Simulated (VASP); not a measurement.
Input of a VASP 6.6.1 run:

Contents of INCAR:

```
ALGO     = Normal         # electronic algorithm
EDIFF    = 1E-6           # SCF threshold, eV
ENCUT    = 500            # plane-wave cutoff, eV
GGA      = PS             # functional
GGA_COMPAT= F            
ISIF     = 2              # what is computed and relaxed
ISMEAR   = 0              # smearing method
LASPH    = T              # aspherical terms in the spheres
LCHARG   = T              # write CHGCAR
LORBIT   = 11             # projections on sites
LORBMOM  = T            
LREAL    = F              # projectors in reciprocal space
LSORBIT  = T              # spin-orbit coupling
LVHAR    = T            
LWAVE    = F              # write WAVECAR
MAGMOM   = 0 0 0 0 0 0    # initial moments
NBANDS   = 30             # bands
NELM     = 200            # most SCF steps
PREC     = Accurate       # precision mode
SIGMA    = 0.01           # smearing width, eV
```

Contents of KPOINTS:

```
k-points
0
Gamma
  8 8 8
```

Contents of POSCAR:

```
CdSe
1.0
    0.0000000000      2.9498409621      3.1690168315
    2.9498409621      0.0000000000      3.1690168315
    2.9498409621      2.9498409621      0.0000000000
Cd Se
1 1
Direct
    0.0000000000      0.0000000000      0.0000000000
    0.2500000000      0.2500000000      0.2500000000
```

Potentials or basis: VASP PAW PBE potentials, release 64 (Cd, Se).

Run with:

```console
$ cat potpaw_PBE.64/Cd/POTCAR potpaw_PBE.64/Se/POTCAR > POTCAR
$ mpirun -np 1 vasp_ncl > vasp.out
```

Predict the pressure.

1.3 GPa.

Predict the net moment.

0.00 μB per cell.

Stress tensor (GPa, compression positive):
```
1.74 0.00 0.00
0.00 1.74 0.00
0.00 0.00 0.36
```

Caveat: the PAW data sets were made with another functional, which shifts forces and pressure a little.

Timing: the PBEsol single point with spin-orbit coupling behind this (2 atoms in its input) took 6.3 min of wall time on one MPI rank of virtual AMD Turin. The host was shared with other jobs.
